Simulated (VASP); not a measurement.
NaAu, 2 atoms in the cell. The structure is cubic, space group Fm-3m (No. 225). Conventional cell: a = 5.413 Å, b = 5.413 Å, c = 5.413 Å, α = 90.00°, β = 90.00°, γ = 90.00°. Within 3.6 Å of Au (site symmetry m-3m) lie 6 Na at 2.71 Å. Within 3.6 Å of Na (site symmetry m-3m) lie 6 Au at 2.71 Å. 

* Program: VASP 6.6.1
* Task: single point
* Functional: r2SCAN
* Potentials or basis: VASP PAW PBE potentials, release 64 (Au, Na_pv)
* Cutoff: 550 eV
* k mesh: 8 × 8 × 8
* Occupations: fermi-dirac, width 0.1 eV
* Spin: no spin polarisation
* Dipole correction: no
* Further INCAR settings: ALGO = Normal; EDIFF = 1e-06; NBANDS = 16

Potentials or basis: VASP PAW PBE potentials, release 64 (Au, Na_pv).

The run is started by

```console
$ cat potpaw_PBE.64/Au/POTCAR potpaw_PBE.64/Na_pv/POTCAR > POTCAR
$ cp INCAR.step1 INCAR
$ mpirun -np 1 vasp_std > vasp.out
$ cp INCAR.step2 INCAR
$ mpirun -np 1 vasp_std > vasp.out
```

Hardware: 1 thread of Intel Xeon 8481C (shared host).

Problem. How long does it take, and how much memory?

Solution. Run time: 2 min on 1 thread of Intel Xeon 8481C (shared host), peak memory 0.19 GiB. Counts: k points 29.
